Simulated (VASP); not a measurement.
# ZnCu (R-3m) in VASP: further runs

Runs on ZnCu. Level: PBE. Tasks: single point.

All numbers are computed with VASP 6.6.1; they aren't measurements. Logs are shortened: lines on timing, memory, paths and dates and some standing lists are left out, and cuts for length are marked.

### Step 1. The cell of the first run

The structure is trigonal, space group R-3m (No. 166). Conventional cell: a = 3.436 Å, b = 3.436 Å, c = 7.630 Å, α = 90.00°, β = 90.00°, γ = 120.00°. Within 3.1 Å of Zn (site symmetry -3m) lie 6 Cu at 2.36 Å. Cu (site symmetry -3m) has 6 Zn at 2.36 Å within 3.1 Å.

### Step 2. Single point, PBE (13.00 Å³/atom)

File INCAR:

```
ALGO = Fast
EDIFF = 1E-6
ENCUT = 520
GGA = PE
ISIF = 2
ISMEAR = 0
LASPH = True
LCHARG = False
LREAL = False
LWAVE = False
NBANDS = 18
NELM = 100
PREC = Accurate
SIGMA = 0.15
```

File KPOINTS:

```
k-points
0
Gamma
  16 16 16
```

File POSCAR:

```
ZnCu
1.0
    3.0881424128      0.6585747955      0.6585747955
    0.6585747955      3.0881424128      0.6585747955
    0.6585747955      0.6585747955      3.0881424128
Zn Cu
1 1
Direct
    0.5000000000      0.5000000000      0.5000000000
    0.0000000000      0.0000000000      0.0000000000
```

Potentials or basis: VASP PAW PBE potentials, release 64 (Zn, Cu).

Command:

```sh
$ cat potpaw_PBE.64/Zn/POTCAR potpaw_PBE.64/Cu/POTCAR > POTCAR
$ mpirun -np 1 vasp_std > vasp.out
```

OUTCAR:

```text
EDIFF = 1E-6
   ENCUT = 520
   GGA = PE
   ISIF = 2
   ISMEAR = 0
   LASPH = True
   LREAL = False
   NELM = 100
   PREC = Accurate

 ion  position               nearest neighbor table
   1  0.500  0.500  0.500-   2 2.36   2 2.36   2 2.36   2 2.36   2 2.36   2 2.36
   2  0.000  0.000  0.000-   1 2.36   1 2.36   1 2.36   1 2.36   1 2.36   1 2.36

  LATTYP: Found a trigonal (rhomboedric) cell.
 ALAT       =     3.2255333023
 COS(alpha) =     0.4326449557

  Lattice vectors:

 A1 = (   3.0881424128,   0.6585747955,   0.6585747955)
 A2 = (   0.6585747955,   3.0881424128,   0.6585747955)
 A3 = (   0.6585747955,   0.6585747955,   3.0881424128)

Analysis of symmetry for initial positions (statically):
=====================================================================
 Subroutine PRICEL returns:
 Original cell was already a primitive cell.

 Routine SETGRP: Setting up the symmetry group for a
 trigonal (rhombohedral) supercell.

 Subroutine GETGRP returns: Found 12 space group operations
 (whereof 12 operations were pure point group operations)
 out of a pool of 12 trial point group operations.

The static configuration has the point symmetry D_3d.

Analysis of symmetry for dynamics (positions and initial velocities):
=====================================================================
 Subroutine PRICEL returns:
 Original cell was already a primitive cell.

 Routine SETGRP: Setting up the symmetry group for a
 trigonal (rhombohedral) supercell.

 Subroutine GETGRP returns: Found 12 space group operations
 (whereof 12 operations were pure point group operations)
 out of a pool of 12 trial point group operations.

The dynamic configuration has the point symmetry D_3d.

 Subroutine INISYM returns: Found 12 space group operations
 (whereof 12 operations are pure point group operations),
 and found     1 'primitive' translations

----------------------------------------------------------------------------------------

                                     Primitive cell

  volume of cell :      26.0036

  direct lattice vectors                    reciprocal lattice vectors
     3.088142413  0.658574795  0.658574795     0.350063817 -0.061532054 -0.061532054
     0.658574795  3.088142413  0.658574795    -0.061532054  0.350063817 -0.061532054
     0.658574795  0.658574795  3.088142413    -0.061532054 -0.061532054  0.350063817

  length of vectors
     3.225533302  3.225533302  3.225533302     0.360717429  0.360717429  0.360717429

  position of ions in fractional coordinates (direct lattice)
     0.500000000  0.500000000  0.500000000
     0.000000000  0.000000000  0.000000000

  ion indices of the primitive-cell ions
   primitive index   ion index
                 1           1
                 2           2

----------------------------------------------------------------------------------------

 KPOINTS: k-points

Automatic generation of k-mesh.
 Grid dimensions read from file:
 generate k-points for:   16   16   16

 Generating k-lattice:

  Cartesian coordinates                     Fractional coordinates (reciprocal lattice)
     0.021878989 -0.003845753 -0.003845753     0.062500000 -0.000000000 -0.000000000
    -0.003845753  0.021878989 -0.003845753    -0.000000000  0.062500000 -0.000000000
    -0.003845753 -0.003845753  0.021878989    -0.000000000 -0.000000000  0.062500000

  Length of vectors
     0.022544839  0.022544839  0.022544839

  Shift w.r.t. Gamma in fractional coordinates (k-lattice)
     0.000000000  0.000000000  0.000000000

 Subroutine IBZKPT returns following result:
 ===========================================

 Found    417 irreducible k-points:

 Following reciprocal coordinates:
            Coordinates               Weight
  0.000000  0.000000  0.000000      1.000000
  0.062500  0.000000  0.000000      6.000000
  0.125000  0.000000  0.000000      6.000000
  0.187500  0.000000  0.000000      6.000000
  0.250000  0.000000  0.000000      6.000000
  0.312500  0.000000  0.000000      6.000000
[... 16 lines left out ...]
 -0.125000  0.062500 -0.000000     12.000000
 -0.062500  0.062500  0.000000      6.000000
 [... further k-points ...]
   k-points           NKPTS =    417   k-points in BZ     NKDIM =    417   number of bands    NBANDS=     18
   number of dos      NEDOS =    301   number of ions     NIONS =      2
   total plane-waves  NPLWV =  13824
   dimension x,y,z NGX =    24 NGY =   24 NGZ =   24
   dimension x,y,z NGXF=    48 NGYF=   48 NGZF=   48
   ions per type =               1   1
   NGX,Y,Z   is equivalent  to a cutoff of  12.37, 12.37, 12.37 a.u.
   NGXF,Y,Z  is equivalent  to a cutoff of  24.74, 24.74, 24.74 a.u.
 SYSTEM =  unknown system
   PREC   = accura    normal or accurate (medium, high low for compatibility)
   ISTART =      0    job   : 0-new  1-cont  2-samecut
   ICHARG =      2    charge: 1-file 2-atom 10-const
   ISPIN  =      1    spin polarized calculation?
   LNONCOLLINEAR =      F non collinear calculations
   LSORBIT =      F    spin-orbit coupling
   LASPH  =      T    aspherical Exc in radial PAW
   ENCUT  =  520.0 eV  38.22 Ry    6.18 a.u.   6.00  6.00  6.00*2*pi/ulx,y,z
   NELM   =    100;   NELMIN=  2; NELMDL= -5     # of ELM steps
   EDIFF  = 0.1E-05   stopping-criterion for ELM
   LREAL  =      F    real-space projection
   EDIFFG = 0.1E-04   stopping-criterion for IOM
   NSW    =      0    number of steps for IOM
   IBRION =     -1    ionic relax: 0-MD 1-quasi-New 2-CG
   NFREE  =      0    steps in history (QN), initial steepest desc. (CG)
   ISIF   =      2    stress and relaxation
   ISYM   =      2    0-nonsym 1-usesym 2-fastsym
   POTIM  = 0.5000    time-step for ionic-motion
   TEBEG  =    0.0;   TEEND  =   0.0 temperature during run
   PSTRESS=    0.0 pullay stress
   NELECT =      23.0000    total number of electrons
   NUPDOWN=      -1.0000    fix difference up-down
   EMIN   =  10.00;   EMAX   =-10.00  energy-range for DOS
   EFERMI =   0.00;   METHOD = LEGACY
   ISMEAR =     0;   SIGMA  =   0.15  broadening in eV -4-tet -1-fermi 0-gaus
   EFERMI_NEDOS =   21; number of points for ismear=-14 and -15
   IALGO  =     68    algorithm
   IMIX   =      4    mixing-type and parameters
     AMIX     =   0.40;   BMIX     =  1.00
     AMIX_MAG =   1.60;   BMIX_MAG =  1.00
  volume/ion in A,a.u.               =      13.00        87.74
  Fermi-wavevector in a.u.,A,eV,Ry     =   1.571472  2.969651 33.599902  2.469523
  Thomas-Fermi vector in A             =   2.673051
   LORBIT       =      0    0 simple, 1 ext, 2 COOP (PROOUT), +10 PAW based schemes
   GGA     = PE    functional components
   LHFCALC =     F    Hartree Fock is set to
   AEXX    =    0.0000 exact exchange contribution
   IVDW    =     0    specifies the selected vdW correction
   LEPSILON=     F    determine dielectric tensor
   LRPA    =     F    only Hartree local field effects (RPA)
 non-spin polarized calculation
 RMM-DIIS sequential band-by-band and
 Gauss-broadening in eV      SIGMA  =   0.15
  energy-cutoff  :      520.00
  volume of cell :       26.00
 maximum number of plane-waves:       724
   NGX = 11   NGY = 11   NGZ = 11

 number of electron      23.0000019 magnetization

 Free energy of the ion-electron system (eV)
  ---------------------------------------------------
  ext. energy  EPLUGINS =         0.00000000
  ---------------------------------------------------
  free energy    TOTEN  =        -4.04259433 eV

  energy without entropy =       -4.03620152  energy(sigma->0) =       -4.03939793

 E-fermi :   5.6006     XC(G=0): -12.2231

 val. band max:        5.5940607575   @ k =  -0.2500   0.2500   0.1250
 cond. band min:       5.6040185997   @ k =   0.5000   0.4375   0.0000
 fundamental gap:      0.0099578422
 Fermi energy:         5.6005801441

 k-point     1 :       0.0000    0.0000    0.0000
  band No.  band energies     occupation
      1      -4.8125      2.00000
      2      -2.4998      2.00000
      3      -2.4998      2.00000
      4      -2.3902      2.00000
      5      -2.3902      2.00000
      6      -2.2158      2.00000
[... 10 lines left out ...]
     17      18.7740      0.00000
     18      20.1152      0.00000

 k-point     2 :       0.0625    0.0000    0.0000
  band No.  band energies     occupation
      1      -4.7325      2.00000
      2      -2.4935      2.00000
      3      -2.4881      2.00000
      4      -2.3875      2.00000
      5      -2.3770      2.00000
      6      -2.2087      2.00000
[... 10 lines left out ...]
     17      19.4812      0.00000
     18      20.6674      0.00000

 k-point     3 :       0.1250    0.0000    0.0000
  band No.  band energies     occupation
      1      -4.4944      2.00000
      2      -2.4758      2.00000
      3      -2.4551      2.00000
      4      -2.3792      2.00000
      5      -2.3385      2.00000
      6      -2.1862      2.00000
[... 10 lines left out ...]
     17      20.1336      0.00000
     18      20.5168      0.00000

 k-point     4 :       0.1875    0.0000    0.0000
  band No.  band energies     occupation
      1      -4.1056      2.00000
      2      -2.4496      2.00000
      3      -2.4062      2.00000
      4      -2.3624      2.00000
      5      -2.2780      2.00000
      6      -2.1469      2.00000
[... 375 lines left out ...]
      4      -2.3542      2.00000
      5      -2.2332      2.00000
      6      -2.1187      2.00000
[... 10 lines left out ...]
     17      19.1532      0.00000
     18      20.2372      0.00000

 k-point    23 :      -0.1250    0.0625   -0.0000
  band No.  band energies     occupation
      1      -4.3216      2.00000
      2      -2.4677      2.00000
      3      -2.4306      2.00000
      4      -2.3812      2.00000
      5      -2.3023      2.00000
      6      -2.1633      2.00000
[... 10 lines left out ...]
     17      19.5361      0.00000
     18      20.1450      0.00000

 k-point    24 :      -0.0625    0.0625    0.0000
  band No.  band energies     occupation
      1      -4.6048      2.00000
      2      -2.4859      2.00000
      3      -2.4681      2.00000
      4      -2.3893      2.00000
      5      -2.3512      2.00000
      6      -2.1931      2.00000
[... 10 lines left out ...]
     17      20.6067      0.00000
     18      20.8556      0.00000

 [... further k-points ...]
[... 5 lines left out ...]
  --------------------------------------------------------------------------------------
  -------------------------------------------------------------------------------------
  Total        3.0805259      3.0805259      3.0805259     -0.3860535     -0.3860535     -0.3860535
  in kB      189.8028649    189.8028649    189.8028649    -23.7862173    -23.7862173    -23.7862173
  external PRESSURE =     189.8028649 kB  Pullay stress =       0.0000000 kB

 VOLUME and BASIS-vectors are now :
 -----------------------------------------------------------------------------
  energy-cutoff  :      520.00
  volume of cell :       26.00
      direct lattice vectors                 reciprocal lattice vectors
     3.088142413  0.658574795  0.658574795     0.350063817 -0.061532054 -0.061532054
     0.658574795  3.088142413  0.658574795    -0.061532054  0.350063817 -0.061532054
     0.658574795  0.658574795  3.088142413    -0.061532054 -0.061532054  0.350063817

 POSITION                                       TOTAL-FORCE (eV/Angst)
 -----------------------------------------------------------------------------------
      2.20265      2.20265      2.20265         0.000000     -0.000000      0.000000
      0.00000      0.00000      0.00000        -0.000000      0.000000      0.000000
 -----------------------------------------------------------------------------------
    total drift:                               -0.000000      0.000000     -0.000000

  FREE ENERGIE OF THE ION-ELECTRON SYSTEM (eV)
  ---------------------------------------------------
  free  energy   TOTEN  =        -4.0425943272 eV

  energy  without entropy=       -4.0362015240  energy(sigma->0) =       -4.03939793
```

Run time: 65 s. Hardware: 1 thread of Intel Xeon 6975P-C (Granite Rapids), shared host; peak memory 0.31 GiB.

What came out:

* Free energy: -4.0426 eV
* Pressure: 19.0 GPa
* Band gap on the k mesh: zero (an odd number of electrons rules out a gap without spin polarisation)

Caveat: the cell stands under pressure.

### Step 3. Single point, PBE (13.00 Å³/atom)

File INCAR:

```
SYSTEM = ZnCu
PREC = Accurate ; ENCUT = 520
EDIFF = 1E-6 ; ISMEAR = 0
SIGMA = 0.15 ; LREAL = .FALSE.
LASPH = .TRUE. ; NELM = 100
ALGO = Fast ; ISIF = 2
LWAVE = .FALSE. ; LCHARG = .FALSE.
GGA = PE ; NBANDS = 18
```

File KPOINTS:

```
Automatic mesh
0
G
  16 16 16
  0 0 0
```

File POSCAR:

```
ZnCu
1.0
    3.0725812281     -0.5400951130     -0.5400951130
   -0.5400951130      3.0725812281     -0.5400951130
   -0.5400951130     -0.5400951130      3.0725812281
Zn Cu
1 1
Direct
    0.5000000000      0.5000000000      0.5000000000
    0.0000000000      0.0000000000      0.0000000000
```

Potentials or basis: VASP PAW PBE potentials, release 64 (Zn, Cu).

Command:

```sh
$ cat potpaw_PBE.64/Zn/POTCAR potpaw_PBE.64/Cu/POTCAR > POTCAR
$ mpirun -np 1 vasp_std > vasp.out
```

Run time: 65 s. Hardware: 1 thread of Intel Xeon 6975P-C (Granite Rapids), shared host; peak memory 0.31 GiB.

It converged, with:

```
Free energy            : 3.0117 eV
Pressure               : 116.5 GPa
Band gap on the k mesh : zero (an odd number of electrons rules out a gap without spin polarisation)
```

Stress tensor (GPa, compression positive):
```
116.54 120.24 120.24
120.24 116.54 120.24
120.24 120.24 116.54
```

Levels at points of the mesh, in eV from the Fermi level:
| k point | band 7 | band 8 | band 9 | band 10 | band 11 | band 12 | band 13 | band 14 | band 15 | band 16 |
| --- | --- | --- | --- | --- | --- | --- | --- | --- | --- | --- |
| (0.00, 0.00, 0.00) | -3.39 | -3.39 | -2.94 | -2.94 | -2.81 | 7.20 | 10.20 | 10.20 | 11.69 | 11.69 |
| (0.50, 0.00, 0.00) | -4.98 | -4.68 | -4.60 | -3.61 | -3.51 | -2.53 | 7.88 | 8.03 | 8.76 | 8.97 |
| (0.50, 0.50, 0.00) | -3.71 | -3.36 | -3.12 | -2.89 | -2.84 | -1.60 | 3.46 | 6.29 | 9.01 | 11.92 |
| (0.50, 0.50, 0.50) | -5.32 | -5.10 | -3.29 | -3.29 | 0.16 | 1.64 | 3.15 | 3.15 | 3.58 | 3.58 |

Caveat: atoms lie so close that the PAW spheres overlap strongly, which falsifies energies and pressures; the cell stands under pressure.

### Step 4. Single point, PBE (13.00 Å³/atom)

File INCAR:

```
SYSTEM = ZnCu
PREC = Accurate
ENCUT = 520
EDIFF = 1E-6
ISMEAR = 0
SIGMA = 0.15
LREAL = .FALSE.
LASPH = .TRUE.
NELM = 60
ALGO = Fast
ISIF = 2
LWAVE = .FALSE.
LCHARG = .FALSE.
GGA = PE
NBANDS = 18
```

KPOINTS is that of step 3.

File POSCAR:

```
ZnCu
1.0
    2.9753076376     -0.1898010156     -0.1898010156
   -0.1898010156      2.9753076376     -0.1898010156
   -0.1898010156     -0.1898010156      2.9753076376
Zn Cu
1 1
Direct
    0.5000000000      0.5000000000      0.5000000000
    0.0000000000      0.0000000000      0.0000000000
```

Command:

```sh
$ cat potpaw_PBE.64/Zn/POTCAR potpaw_PBE.64/Cu/POTCAR > POTCAR
$ mpirun -np 1 vasp_std > vasp.out
```

It took 64 s on 1 thread of Intel Xeon 6975P-C (Granite Rapids), shared host; peak memory 0.3 GiB.

It converged, with:

| Item | Value |
| --- | --- |
| Free energy | -4.5098 eV |
| Pressure | 9.4 GPa |
| Band gap on the k mesh | zero (an odd number of electrons rules out a gap without spin polarisation) |

Stress tensor (GPa, compression positive):
```
 9.42 18.06 18.06
18.06  9.42 18.06
18.06 18.06  9.42
```

Levels at points of the mesh, in eV from the Fermi level:
| k point | band 7 | band 8 | band 9 | band 10 | band 11 | band 12 | band 13 | band 14 | band 15 | band 16 |
| --- | --- | --- | --- | --- | --- | --- | --- | --- | --- | --- |
| (0.00, 0.00, 0.00) | -3.58 | -3.58 | -2.86 | -2.86 | -2.86 | 5.43 | 6.90 | 6.90 | 11.35 | 11.35 |
| (0.50, 0.00, 0.00) | -5.17 | -3.80 | -3.64 | -3.22 | -2.95 | -2.14 | 10.33 | 10.57 | 10.75 | 10.84 |
| (0.50, 0.50, 0.00) | -3.48 | -3.02 | -2.95 | -2.69 | -2.64 | -0.83 | 0.50 | 3.49 | 11.46 | 13.73 |
| (0.50, 0.50, 0.50) | -4.41 | -4.33 | -2.65 | -2.65 | 2.14 | 3.47 | 3.47 | 3.64 | 3.73 | 3.73 |

Caveat: the cell stands under pressure.

### Step 5. The runs side by side

```csv
cell,gap on the mesh (eV),pressure (GPa)
"a = 3.226 Å, angles 64.4°, 2 atoms",none,19.0
"a = 3.166 Å, angles 107.6°, 2 atoms",none,116.5
"a = 2.987 Å, angles 97.0°, 2 atoms",none,9.4
```

Alike in all rows: task single point; level PBE; potentials or basis VASP PAW PBE potentials, release 64 (Zn, Cu); no spin polarisation; k mesh 16 × 16 × 16; cutoff (eV) 520; smearing gaussian 0.15 eV.

Caveats: the cell stands under pressure; atoms lie so close that the PAW spheres overlap strongly, which falsifies energies and pressures (at least some runs).

Total energies depend on the potentials used, so only differences within one code and one set of settings carry meaning.
